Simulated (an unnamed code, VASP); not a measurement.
## HfO2: VASP beside the unnamed code

POSCAR

```
HfO2
1.0
    3.7759360990      0.0000000000      0.0000000000
    0.0000000000      3.7759360990      0.0000000000
    0.0000000000      0.0000000000      4.6684483730
Hf O
2 4
Direct
    0.5000000000      0.5000000000      0.5000000000
    0.0000000000      0.0000000000      0.0000000000
    0.0000000000      0.5000000000      0.6961635346
    0.5000000000      0.0000000000      0.8038364654
    0.5000000000      0.0000000000      0.3038364654
    0.0000000000      0.5000000000      0.1961635346
```

File INCAR.step1:

```
  PREC = Accurate
  ENCUT = 520
  ISMEAR = 0
  SIGMA = 0.05
  LREAL = False
  LASPH = True
  NELM = 60
  NBANDS = 31
  GGA = PE
  ALGO = Normal
  EDIFF = 1E-4
  LWAVE = True
  LCHARG = False
```

File INCAR.step2:

```
  PREC = Accurate
  ENCUT = 520
  EDIFF = 1E-6
  ISMEAR = 0
  SIGMA = 0.05
  LREAL = False
  LASPH = True
  NELM = 60
  ALGO = Normal
  ISIF = 2
  LWAVE = False
  LCHARG = False
  METAGGA = R2SCAN
  LMIXTAU = True
  NBANDS = 31
  ISTART = 1
```

KPOINTS

```
regular mesh
0
Gamma
  8 8 6
```

Input for the unnamed code:

```yaml
crystal:
  lattice:
    - [3.775936099, 0.0, 0.0]
    - [0.0, 3.775936099, 0.0]
    - [0.0, 0.0, 4.668448373]
  atoms:
    - { symbol: Hf, position: [0.5, 0.5, 0.5] }
    - { symbol: Hf, position: [0.0, 0.0, 0.0] }
    - { symbol: O, position: [0.0, 0.5, 0.6961635346] }
    - { symbol: O, position: [0.5, 0.0, 0.8038364654] }
    - { symbol: O, position: [0.5, 0.0, 0.3038364654] }
    - { symbol: O, position: [0.0, 0.5, 0.1961635346] }
basis:
  ecutwfc: 500
kpoints:
  mp_grid: { grid: [8, 8, 6] }
hamiltonian:
  xc: r2scan
scf:
  occupations: { method: gaussian, width: 0.05 }
output:
  forces: true
  stress: true
  eigenvalues: true
  write_density: true
  write_potential: true
  elf: true
  volumetric_format: npy
```

Alike in both runs: task single point; functional r2SCAN; k mesh 8 × 8 × 6; occupations gaussian, width 0.05 eV; no spin polarisation.

|  | VASP | unnamed code |
| --- | --- | --- |
| version | VASP 6.6.1 | unnamed code |
| potentials or method | VASP PAW PBE potentials, release 64 (Hf_pv, O) | scalar-relativistic, plane waves, PAW |
| plane-wave cutoff (eV) | 520 | 500 |
| valence electrons in the cell | 44 | 76 |

The unnamed code gave:

| Property | Result |
| --- | --- |
| gap on the k mesh at the Fermi level (eV) | 2.88 |
| least direct gap on the mesh (eV) | 2.89 |
| pressure (GPa) | -2.2 |
| traceless stress, the component that is largest in VASP (GPa) | 43.67 |
| rms of the force components (eV/Å) | 0.123 |

Question: Estimate VASP's values.

Answer: gap on the k mesh at the Fermi level (eV): 2.84; least direct gap on the mesh (eV): 2.85; pressure (GPa): -5.8; traceless stress, the component that is largest in VASP (GPa): 44.47; rms of the force components (eV/Å): 0.102.

VASP's potentials were made for PBE, not for r2SCAN. Atom by atom the forces differ by 0.021 eV/Å (rms over components). With one functional, cell and mesh, what is left measures potentials, basis and numerics. VASP's potentials hold 44 valence electrons a cell and the unnamed code's 76, so a difference there can come from the potentials and not from the codes.

Neither program's run includes spin-orbit coupling.

Run times:

|  | VASP | unnamed code |
| --- | --- | --- |
| wall time | not given | 55 s |
| run on | 1 core | 1 thread |
| processor | Intel Xeon 6975P-C (Granite Rapids) | Intel Xeon at 2.5 GHz (Skylake/Cascade Lake) |
| launch command | `mpirun -np 1 vasp_std > vasp.out` | `dft run input.yaml --threads 1 --pin off --max-ram 2560MiB --backend cpu --events-out ev --progress --plain --runs-dir out` |

Each run was timed once on a host shared with other jobs, which can slow it. A time includes anything else that the run computed. The unnamed code was a development build.
